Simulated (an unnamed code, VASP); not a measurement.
**One calculation of BaCaS2, two programs**

The input INCAR:

```
PREC     = Accurate       # precision mode
ENCUT    = 520            # plane-wave cutoff, eV
EDIFF    = 1E-6           # SCF threshold, eV
ISMEAR   = 0              # smearing method
SIGMA    = 0.01           # smearing width, eV
LREAL    = False          # projectors in reciprocal space
LASPH    = True           # aspherical terms in the spheres
NELM     = 80             # most SCF steps
ALGO     = Normal         # electronic algorithm
ISIF     = 2              # what is computed and relaxed
LWAVE    = False          # write WAVECAR
LCHARG   = False          # write CHGCAR
GGA      = PE             # functional
NBANDS   = 24             # bands
```

The input KPOINTS:

```
Automatic mesh
0
Gamma
  6 6 4
```

POSCAR

```
BaCaS2
1.0
    4.2506372757      0.0000000000      0.0000000000
    0.0000000000      4.2506372757      0.0000000000
    0.0000000000      0.0000000000      6.0014180806
Ca S Ba
1 2 1
Direct
    0.0000000000      0.0000000000      0.0000000000
    0.0000000000      0.0000000000      0.5000000000
    0.5000000000      0.5000000000      0.0000000000
    0.5000000000      0.5000000000      0.5000000000
```

Input for the unnamed code:

```yaml
crystal:
  lattice:
    - [4.2506372757, 0.0, 0.0]
    - [0.0, 4.2506372757, 0.0]
    - [0.0, 0.0, 6.0014180806]
  atoms:
    - { symbol: Ca, position: [0.0, 0.0, 0.0] }
    - { symbol: S, position: [0.0, 0.0, 0.5] }
    - { symbol: Ba, position: [0.5, 0.5, 0.5] }
    - { symbol: S, position: [0.5, 0.5, 0.0] }
kpoints:
  mp_grid: { grid: [6, 6, 4] }
hamiltonian:
  xc: pbe
scf:
  occupations: { method: fixed }
  n_extra_bands: 5
output:
  forces: true
  stress: true
  eigenvalues: true
```

Alike in both runs: task single point; functional PBE; k mesh 6 × 6 × 4; no spin polarisation.

```csv
,VASP,unnamed code
version,VASP 6.6.1,unnamed code
potentials or method,"VASP PAW PBE potentials, release 64 (Ca_sv, S, Ba_sv)","plane waves, PAW"
plane-wave cutoff (eV),520,420
occupations,"gaussian, width 0.01 eV",fixed
valence electrons in the cell,32,32
```

|  | VASP | unnamed code | unnamed code less VASP |
| --- | --- | --- | --- |
| gap on the k mesh at the Fermi level (eV) | 2.00 | 2.07 | +0.073 |
| pressure (GPa) | 4.0 | 3.3 | -0.65 |

Neither program's run includes spin-orbit coupling.

Time and hardware:

|  | unnamed code | VASP |
| --- | --- | --- |
| wall time | 2 s | not given |
| run on | 2 threads | 1 core |
| processor | Arm Neoverse V2 | Intel Xeon 8259CL |
| launch command | `dft run input.yaml --threads 2 --pin off --max-ram 2764MiB --backend cpu --events-out ev --progress --plain --runs-dir out` | `mpirun -np 1 vasp_std > vasp.out` |

Each time is that of a single run on a host shared with other jobs, which can slow it. A time includes anything else that the run computed. The unnamed code was a development build.
